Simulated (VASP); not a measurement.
# TiSi2 (Fddd) in VASP: further runs

TiSi2 is run at these levels: PBE; tasks: single point.

Program: VASP 6.6.1. These are calculated values, not measurements. Logs are shortened: lines on timing, memory, paths and dates and some standing lists are left out, and cuts for length are marked.

### Step 1. The cell of the first run

Symmetry: Fddd, No. 70, orthorhombic system. The conventional cell has a = 4.808 Å, b = 8.272 Å, c = 8.556 Å, α = 90.00°, β = 90.00°, γ = 90.00°. Within 3.4 Å of Ti (site symmetry 222) lie 10 Si at 2.56 to 2.79 Å and 4 Ti at 3.21 Å. Within 3.3 Å of Si (site symmetry 2) lie 9 Si at 2.53 to 3.21 Å and 5 Ti at 2.56 to 2.79 Å.

### Step 2. Single point, PBE

Input file INCAR:

```
SYSTEM = TiSi2
  PREC = Accurate
  ENCUT = 520
  EDIFF = 1E-7
  ISMEAR = 1
  SIGMA = 0.1
  LREAL = Auto
  LASPH = .TRUE.
  NELM = 80
  ALGO = Normal
  ISIF = 2
  LWAVE = .FALSE.
  LCHARG = .FALSE.
  GGA = PE
  NBANDS = 190
  LUSENCCL = .FALSE.
```

Input file KPOINTS:

```
regular mesh
0
G
  2 2 2
  0 0 0
```

Input file POSCAR:

```
TiSi2
1.0
    4.8081252047      8.2721766655      0.0000000000
    4.8081252047     -8.2721766655      0.0000000000
   -4.8081252047      0.0000000000     -8.5559772641
Ti Si
16 32
Direct
    0.2500000000      0.2500000000      0.0000000000
    0.3750000000      0.1250000000      0.2500000000
    0.2500000000      0.2500000000      0.5000000000
    0.3750000000      0.1250000000      0.7500000000
    0.2500000000      0.7500000000      0.0000000000
    0.3750000000      0.6250000000      0.2500000000
    0.2500000000      0.7500000000      0.5000000000
    0.3750000000      0.6250000000      0.7500000000
    0.7500000000      0.2500000000      0.0000000000
    0.8750000000      0.1250000000      0.2500000000
    0.7500000000      0.2500000000      0.5000000000
    0.8750000000      0.1250000000      0.7500000000
    0.7500000000      0.7500000000      0.0000000000
    0.8750000000      0.6250000000      0.2500000000
    0.7500000000      0.7500000000      0.5000000000
    0.8750000000      0.6250000000      0.7500000000
    0.4183743437      0.0816256563      0.0000000000
    0.0816256563      0.4183743437      0.0000000000
    0.0433743437      0.4566256563      0.2500000000
    0.2066256563      0.2933743437      0.2500000000
    0.4183743437      0.0816256563      0.5000000000
    0.0816256563      0.4183743437      0.5000000000
    0.0433743437      0.4566256563      0.7500000000
    0.2066256563      0.2933743437      0.7500000000
    0.4183743437      0.5816256563      0.0000000000
    0.0816256563      0.9183743437      0.0000000000
    0.0433743437      0.9566256563      0.2500000000
    0.2066256563      0.7933743437      0.2500000000
    0.4183743437      0.5816256563      0.5000000000
    0.0816256563      0.9183743437      0.5000000000
    0.0433743437      0.9566256563      0.7500000000
    0.2066256563      0.7933743437      0.7500000000
    0.9183743437      0.0816256563      0.0000000000
    0.5816256563      0.4183743437      0.0000000000
    0.5433743437      0.4566256563      0.2500000000
    0.7066256563      0.2933743437      0.2500000000
    0.9183743437      0.0816256563      0.5000000000
    0.5816256563      0.4183743437      0.5000000000
    0.5433743437      0.4566256563      0.7500000000
    0.7066256563      0.2933743437      0.7500000000
    0.9183743437      0.5816256563      0.0000000000
    0.5816256563      0.9183743437      0.0000000000
    0.5433743437      0.9566256563      0.2500000000
    0.7066256563      0.7933743437      0.2500000000
    0.9183743437      0.5816256563      0.5000000000
    0.5816256563      0.9183743437      0.5000000000
    0.5433743437      0.9566256563      0.7500000000
    0.7066256563      0.7933743437      0.7500000000
```

Potentials or basis: VASP PAW PBE potentials, release 64 (Ti_sv, Si).

Launch:

```
cat potpaw_PBE.64/Ti_sv/POTCAR potpaw_PBE.64/Si/POTCAR > POTCAR
mpirun -np 1 vasp_std > vasp.out
```

OUTCAR:

```text
SYSTEM = TiSi2
   PREC = Accurate
   ENCUT = 520
   EDIFF = 1E-7
   ISMEAR = 1
   LREAL = Auto
   LASPH = .TRUE.
   NELM = 80
   ISIF = 2
   GGA = PE

 ion  position               nearest neighbor table
   1  0.250  0.250  0.000-  20 2.56  24 2.56  31 2.56  35 2.56  25 2.76  33 2.76  34 2.76  26 2.76
                            17 2.79  18 2.79
   2  0.375  0.125  0.250-  17 2.56  21 2.56  26 2.56  38 2.56  28 2.76  35 2.76  36 2.76  27 2.76
                            20 2.79  43 2.79
   3  0.250  0.250  0.500-  20 2.56  24 2.56  27 2.56  39 2.56  30 2.76  37 2.76  38 2.76  29 2.76
                            22 2.79  21 2.79
   4  0.375  0.125  0.750-  17 2.56  21 2.56  30 2.56  34 2.56  32 2.76  31 2.76  39 2.76  40 2.76
                            24 2.79  47 2.79
   5  0.250  0.750  0.000-  23 2.56  28 2.56  32 2.56  43 2.56  17 2.76  41 2.76  42 2.76  18 2.76
                            26 2.79  25 2.79
   6  0.375  0.625  0.250-  18 2.56  25 2.56  29 2.56  46 2.56  20 2.76  43 2.76  44 2.76  19 2.76
                            35 2.79  28 2.79
   7  0.250  0.750  0.500-  19 2.56  28 2.56  32 2.56  47 2.56  22 2.76  45 2.76  46 2.76  21 2.76
                            29 2.79  30 2.79
   8  0.375  0.625  0.750-  22 2.56  25 2.56  29 2.56  42 2.56  24 2.76  23 2.76  47 2.76  48 2.76
                            39 2.79  32 2.79
   9  0.750  0.250  0.000-  19 2.56  36 2.56  40 2.56  47 2.56  17 2.76  41 2.76  42 2.76  18 2.76
                            34 2.79  33 2.79
  10  0.875  0.125  0.250-  22 2.56  33 2.56  37 2.56  42 2.56  19 2.76  20 2.76  43 2.76  44 2.76
                            27 2.79  36 2.79
  11  0.750  0.250  0.500-  23 2.56  36 2.56  40 2.56  43 2.56  21 2.76  22 2.76  45 2.76  46 2.76
                            37 2.79  38 2.79
[... 80 lines left out ...]
  Lattice vectors:

 A1 = (   0.0000000000,  -8.2721766655,  -8.5559772641)
 A2 = (   4.8081252047,   0.0000000000,  -8.5559772641)
 A3 = (   4.8081252047,  -8.2721766655,   0.0000000000)

Analysis of symmetry for initial positions (statically):
=====================================================================
 Subroutine PRICEL returns following result:

  LATTYP: Found a face centered orthorhombic cell.
 ALAT       =     4.8081252047
 B/A-ratio  =     1.7204578320
 C/A-ratio  =     1.7794830417

  Lattice vectors:

 A1 = (   0.0000000000,  -4.1360883327,  -4.2779886320)
 A2 = (   2.4040626023,   0.0000000000,  -4.2779886320)
 A3 = (   2.4040626023,  -4.1360883327,   0.0000000000)

   8 primitive cells build up your supercell.

 Routine SETGRP: Setting up the symmetry group for a
 face centered orthorhombic supercell.

 Subroutine GETGRP returns: Found  8 space group operations
 (whereof  4 operations were pure point group operations)
 out of a pool of  8 trial point group operations.

The static configuration has the point symmetry D_2 .
 The point group associated with its full space group is D_2h.

Analysis of symmetry for dynamics (positions and initial velocities):
=====================================================================
 Subroutine PRICEL returns following result:

  LATTYP: Found a face centered orthorhombic cell.
 ALAT       =     4.8081252047
 B/A-ratio  =     1.7204578320
 C/A-ratio  =     1.7794830417

  Lattice vectors:

 A1 = (   0.0000000000,  -4.1360883327,  -4.2779886320)
 A2 = (   2.4040626023,   0.0000000000,  -4.2779886320)
 A3 = (   2.4040626023,  -4.1360883327,   0.0000000000)

   8 primitive cells build up your supercell.

 Routine SETGRP: Setting up the symmetry group for a
 face centered orthorhombic supercell.

 Subroutine GETGRP returns: Found  8 space group operations
 (whereof  4 operations were pure point group operations)
 out of a pool of  8 trial point group operations.

The dynamic configuration has the point symmetry D_2 .
 The point group associated with its full space group is D_2h.

 Subroutine INISYM returns: Found  8 space group operations
 (whereof  4 operations are pure point group operations),
 and found     8 'primitive' translations

----------------------------------------------------------------------------------------

                                     Primitive cell

  volume of cell :      85.0756

  direct lattice vectors                    reciprocal lattice vectors
     0.000000000 -4.136088333 -4.277988632    -0.207981273 -0.120887167 -0.116877356
     2.404062602  0.000000000 -4.277988632     0.207981273  0.120887167 -0.116877356
     2.404062602 -4.136088333  0.000000000     0.207981273 -0.120887167  0.116877356

  length of vectors
     5.950496906  4.907209363  4.784009165     0.267451366  0.267451366  0.267451366

  position of ions in fractional coordinates (direct lattice)
     0.500000000  0.500000000  0.500000000
     0.750000000  0.750000000  0.750000000
     0.163251313  0.836748687  0.163251313
     0.836748687  0.163251313  0.836748687
     0.413251313  0.086748687  0.413251313
     0.086748687  0.413251313  0.086748687

  ion indices of the primitive-cell ions
   primitive index   ion index
                 1           1
                 2           2
                 3          17
                 4          18
                 5          19
                 6          20

----------------------------------------------------------------------------------------

 KPOINTS: regular mesh

Automatic generation of k-mesh.
 Grid dimensions read from file:
 generate k-points for:    2    2    2

 Generating k-lattice:

  Cartesian coordinates                     Fractional coordinates (reciprocal lattice)
     0.051995318  0.030221792 -0.029219339     0.500000000 -0.000000000  0.000000000
     0.051995318 -0.030221792 -0.029219339    -0.000000000  0.500000000  0.000000000
     0.000000000  0.000000000 -0.058438678     0.000000000  0.000000000  0.500000000

  Length of vectors
     0.066862842  0.066862842  0.058438678

  Shift w.r.t. Gamma in fractional coordinates (k-lattice)
     0.000000000  0.000000000  0.000000000

 Subroutine IBZKPT returns following result:
 ===========================================

 Found      5 irreducible k-points:

 Following reciprocal coordinates:
            Coordinates               Weight
  0.000000  0.000000  0.000000      1.000000
  0.500000  0.000000  0.000000      4.000000
  0.500000  0.500000  0.000000      1.000000
  0.000000  0.000000  0.500000      1.000000
  0.500000  0.500000  0.500000      1.000000
   k-points           NKPTS =      5   k-points in BZ     NKDIM =      5   number of bands    NBANDS=    190
   number of dos      NEDOS =    301   number of ions     NIONS =     48
   total plane-waves  NPLWV = 414720
   dimension x,y,z NGX =    72 NGY =   72 NGZ =   80
   dimension x,y,z NGXF=   144 NGYF=  144 NGZF=  160
   ions per type =              16  32
   NGX,Y,Z   is equivalent  to a cutoff of  12.51, 12.51, 13.55 a.u.
   NGXF,Y,Z  is equivalent  to a cutoff of  25.02, 25.02, 27.10 a.u.
 SYSTEM =  TiSi2
   PREC   = accura    normal or accurate (medium, high low for compatibility)
   ISTART =      0    job   : 0-new  1-cont  2-samecut
   ICHARG =      2    charge: 1-file 2-atom 10-const
   ISPIN  =      1    spin polarized calculation?
   LNONCOLLINEAR =      F non collinear calculations
   LSORBIT =      F    spin-orbit coupling
   LASPH  =      T    aspherical Exc in radial PAW
   ENCUT  =  520.0 eV  38.22 Ry    6.18 a.u.  17.79 17.79 18.25*2*pi/ulx,y,z
   NELM   =     80;   NELMIN=  2; NELMDL= -5     # of ELM steps
   EDIFF  = 0.1E-06   stopping-criterion for ELM
   LREAL  =      T    real-space projection
   EDIFFG = 0.1E-05   stopping-criterion for IOM
   NSW    =      0    number of steps for IOM
   IBRION =     -1    ionic relax: 0-MD 1-quasi-New 2-CG
   NFREE  =      0    steps in history (QN), initial steepest desc. (CG)
   ISIF   =      2    stress and relaxation
   ISYM   =      2    0-nonsym 1-usesym 2-fastsym
   POTIM  = 0.5000    time-step for ionic-motion
   TEBEG  =    0.0;   TEEND  =   0.0 temperature during run
   PSTRESS=    0.0 pullay stress
   NELECT =     320.0000    total number of electrons
   NUPDOWN=      -1.0000    fix difference up-down
   EMIN   =  10.00;   EMAX   =-10.00  energy-range for DOS
   EFERMI =   0.00;   METHOD = LEGACY
   ISMEAR =     1;   SIGMA  =   0.10  broadening in eV -4-tet -1-fermi 0-gaus
   EFERMI_NEDOS =   21; number of points for ismear=-14 and -15
   IALGO  =     38    algorithm
   IMIX   =      4    mixing-type and parameters
     AMIX     =   0.40;   BMIX     =  1.00
     AMIX_MAG =   1.60;   BMIX_MAG =  1.00
  volume/ion in A,a.u.               =      14.18        95.69
  Fermi-wavevector in a.u.,A,eV,Ry     =   1.272994  2.405610 22.048435  1.620514
  Thomas-Fermi vector in A             =   2.405842
   LORBIT       =      0    0 simple, 1 ext, 2 COOP (PROOUT), +10 PAW based schemes
   GGA     = PE    functional components
   LHFCALC =     F    Hartree Fock is set to
   AEXX    =    0.0000 exact exchange contribution
   IVDW    =     0    specifies the selected vdW correction
   LEPSILON=     F    determine dielectric tensor
   LRPA    =     F    only Hartree local field effects (RPA)
 non-spin polarized calculation
 Methfessel and Paxton  Order N= 1 SIGMA  =   0.10
  energy-cutoff  :      520.00
  volume of cell :      680.61
 maximum number of plane-waves:     18342
 NGX is ok and might be reduce to    72

 number of electron     320.0000025 magnetization

 Free energy of the ion-electron system (eV)
  ---------------------------------------------------
  ext. energy  EPLUGINS =         0.00000000
  ---------------------------------------------------
  free energy    TOTEN  =      -326.09051447 eV

  energy without entropy =     -326.09055173  energy(sigma->0) =     -326.09052689

 E-fermi :  10.0909     XC(G=0): -11.6742

 val. band max:       10.0717803800   @ k =   0.0000   0.0000   0.5000
 cond. band min:      10.1494652056   @ k =   0.5000   0.5000   0.5000
 fundamental gap:      0.0776848256
 Fermi energy:        10.0908626385

 k-point     1 :       0.0000    0.0000    0.0000
  band No.  band energies     occupation
      1     -46.2733      2.00000
      2     -46.2663      2.00000
      3     -46.2663      2.00000
      4     -46.2663      2.00000
      5     -46.2663      2.00000
      6     -46.2598      2.00000
[... 864 lines left out ...]
    171      11.1986     -0.00000
    172      11.1986     -0.00000
 [bands above 172 left out]

------------------------ aborting loop because EDIFF is reached ----------------------------------------

  FORCE on cell =-STRESS in cart. coord.  units (eV):
  Direction    XX          YY          ZZ          XY          YZ          ZX
  --------------------------------------------------------------------------------------
  -------------------------------------------------------------------------------------
  Total       -0.9921895      2.3188889     -3.5775840      0.0000000      0.0000000      0.0000000
  in kB       -2.3356623      5.4587769     -8.4218061      0.0000000      0.0000000      0.0000000
  external PRESSURE =      -1.7662305 kB  Pullay stress =       0.0000000 kB

 VOLUME and BASIS-vectors are now :
 -----------------------------------------------------------------------------
  energy-cutoff  :      520.00
  volume of cell :      680.61
      direct lattice vectors                 reciprocal lattice vectors
     4.808125205  8.272176665  0.000000000     0.103990636  0.060443583 -0.058438678
     4.808125205 -8.272176665  0.000000000     0.103990636 -0.060443583 -0.058438678
    -4.808125205  0.000000000 -8.555977264     0.000000000  0.000000000 -0.116877356

 POSITION                                       TOTAL-FORCE (eV/Angst)
 -----------------------------------------------------------------------------------
      2.40406      0.00000      0.00000         0.000000      0.000000     -0.000000
      1.20203      2.06804     -2.13899         0.000000     -0.000000      0.000000
      0.00000      0.00000     -4.27799         0.000000      0.000000      0.000000
     -1.20203      2.06804     -6.41698         0.000000      0.000000      0.000000
      4.80813     -4.13609      0.00000         0.000000     -0.000000      0.000000
      3.60609     -2.06804     -2.13899         0.000000     -0.000000      0.000000
[... 40 lines left out ...]
      3.60609     -3.41849     -6.41698         0.000000     -0.049235     -0.000000
      3.60609     -0.71760     -6.41698         0.000000      0.049235      0.000000
 -----------------------------------------------------------------------------------
    total drift:                               -0.000000      0.000000     -0.000000

  FREE ENERGIE OF THE ION-ELECTRON SYSTEM (eV)
  ---------------------------------------------------
  free  energy   TOTEN  =      -326.0905144698 eV

  energy  without entropy=     -326.0905517297  energy(sigma->0) =     -326.09052689
```

Run time: 3.2 min. Hardware: 1 × NVIDIA H100 80GB with 1 thread of AMD EPYC 7R13 (Zen 3), shared host; peak memory 1.9 GiB.

What came out:

| Item | Value |
| --- | --- |
| Free energy | -326.0905 eV |
| Pressure | -0.2 GPa |
| Largest force | 0.049 eV/Å |
| Band gap on the k mesh | zero (bands 160 and 161 overlap by 0.21 eV) |

Forces in eV/Å, atoms in the order of the input:
```
Ti   0.000  0.000  0.000
Ti   0.000  0.000  0.000
Ti   0.000  0.000  0.000
Ti   0.000  0.000  0.000
Ti   0.000  0.000  0.000
Ti   0.000  0.000  0.000
Ti   0.000  0.000  0.000
Ti   0.000  0.000  0.000
Ti   0.000  0.000  0.000
Ti   0.000  0.000  0.000
Ti   0.000  0.000  0.000
Ti   0.000  0.000  0.000
Ti   0.000  0.000  0.000
Ti   0.000  0.000  0.000
Ti   0.000  0.000  0.000
Ti   0.000  0.000  0.000
Si   0.000 -0.049  0.000
Si   0.000  0.049  0.000
Si   0.000 -0.049  0.000
Si   0.000  0.049  0.000
Si   0.000 -0.049  0.000
Si   0.000  0.049  0.000
Si   0.000 -0.049  0.000
Si   0.000  0.049  0.000
Si   0.000 -0.049  0.000
Si   0.000  0.049  0.000
Si   0.000 -0.049  0.000
Si   0.000  0.049  0.000
Si   0.000 -0.049  0.000
Si   0.000  0.049  0.000
Si   0.000 -0.049  0.000
Si   0.000  0.049  0.000
Si   0.000 -0.049  0.000
Si   0.000  0.049  0.000
Si   0.000 -0.049  0.000
Si   0.000  0.049  0.000
Si   0.000 -0.049  0.000
Si   0.000  0.049  0.000
Si   0.000 -0.049  0.000
Si   0.000  0.049  0.000
Si   0.000 -0.049  0.000
Si   0.000  0.049  0.000
Si   0.000 -0.049  0.000
Si   0.000  0.049  0.000
Si   0.000 -0.049  0.000
Si   0.000  0.049  0.000
Si   0.000 -0.049  0.000
Si   0.000  0.049  0.000
```

Caveat: the k points lie up to 0.42 Å⁻¹ apart.

### Step 3. Single point, PBE

Input file INCAR:

```
SYSTEM = TiSi2
ALGO = Normal
EDIFF = 1E-6
ENCUT = 520
GGA = PE
ISIF = 2
ISMEAR = 1
ISYM = 0
LASPH = .True.
LCHARG = .False.
LREAL = Auto
LUSENCCL = .False.
LWAVE = .False.
NBANDS = 190
NELM = 100
PREC = Accurate
SIGMA = 0.1
```

Input file KPOINTS:

```
k-points
0
Gamma
  4 4 3
  0 0 0
```

POSCAR is that of step 2.

Potentials or basis: VASP PAW PBE potentials, release 64 (Ti_sv, Si).

Launch:

```
cat potpaw_PBE.64/Ti_sv/POTCAR potpaw_PBE.64/Si/POTCAR > POTCAR
mpirun -np 1 vasp_std > vasp.out
```

Run time: 15 min. Hardware: 1 × NVIDIA H100 80GB with 1 thread of AMD EPYC 7R13 (Zen 3), shared host; peak memory 3 GiB.

Results (log left out):

```yaml
Free_energy: -325.6703 eV
Pressure: 0.0 GPa
Largest_force: 0.034 eV/Å
Band_gap_on_the_k_mesh: zero (bands 160 and 161 overlap by 0.49 eV)
```

Forces on the atoms (eV/Å):
```
Ti   0.000 -0.034  0.000
Ti   0.000  0.034  0.000
Ti   0.000 -0.034  0.000
Ti   0.000  0.034  0.000
Ti   0.000 -0.034  0.000
Ti   0.000  0.034  0.000
Ti   0.000 -0.034  0.000
Ti   0.000  0.034  0.000
Ti   0.000 -0.034  0.000
Ti   0.000  0.034  0.000
Ti   0.000 -0.034  0.000
Ti   0.000  0.034  0.000
Ti   0.000 -0.034  0.000
Ti   0.000  0.034  0.000
Ti   0.000 -0.034  0.000
Ti   0.000  0.034  0.000
Si   0.000  0.003  0.000
Si   0.000 -0.008  0.000
Si   0.000  0.008  0.000
Si   0.000 -0.003  0.000
Si   0.000  0.003  0.000
Si   0.000 -0.008  0.000
Si   0.000  0.008  0.000
Si   0.000 -0.003  0.000
Si   0.000  0.003  0.000
Si   0.000 -0.008  0.000
Si   0.000  0.008  0.000
Si   0.000 -0.003  0.000
Si   0.000  0.003  0.000
Si   0.000 -0.008  0.000
Si   0.000  0.008  0.000
Si   0.000 -0.003  0.000
Si   0.000  0.003  0.000
Si   0.000 -0.008  0.000
Si   0.000  0.008  0.000
Si   0.000 -0.003  0.000
Si   0.000  0.003  0.000
Si   0.000 -0.008  0.000
Si   0.000  0.008  0.000
Si   0.000 -0.003  0.000
Si   0.000  0.003  0.000
Si   0.000 -0.008  0.000
Si   0.000  0.008  0.000
Si   0.000 -0.003  0.000
Si   0.000  0.003  0.000
Si   0.000 -0.008  0.000
Si   0.000  0.008  0.000
Si   0.000 -0.003  0.000
```

Stress tensor (GPa, compression positive):
```
-0.06  0.00 -0.38
 0.00  0.07  0.00
-0.38  0.00 -0.05
```

Levels at points of the mesh, in eV from the Fermi level:
```
           k point  band 156  band 157  band 158  band 159  band 160  band 161  band 162  band 163  band 164  band 165
(0.00, 0.00, 0.00)     -0.02     -0.02      0.14      0.14      0.14      0.14      0.75      0.75      0.85      0.85
(0.50, 0.00, 0.00)     -0.51     -0.39     -0.39     -0.24     -0.24      0.32      0.32      0.39      0.39      0.65
(0.00, 0.50, 0.00)     -0.51     -0.39     -0.39     -0.24     -0.24      0.32      0.32      0.39      0.39      0.65
(0.50, 0.50, 0.00)     -0.46     -0.46     -0.46     -0.07     -0.07     -0.07     -0.07      0.72      0.72      0.72
```

The gap in the log of VASP goes by the Fermi energy; the results here count the filled bands.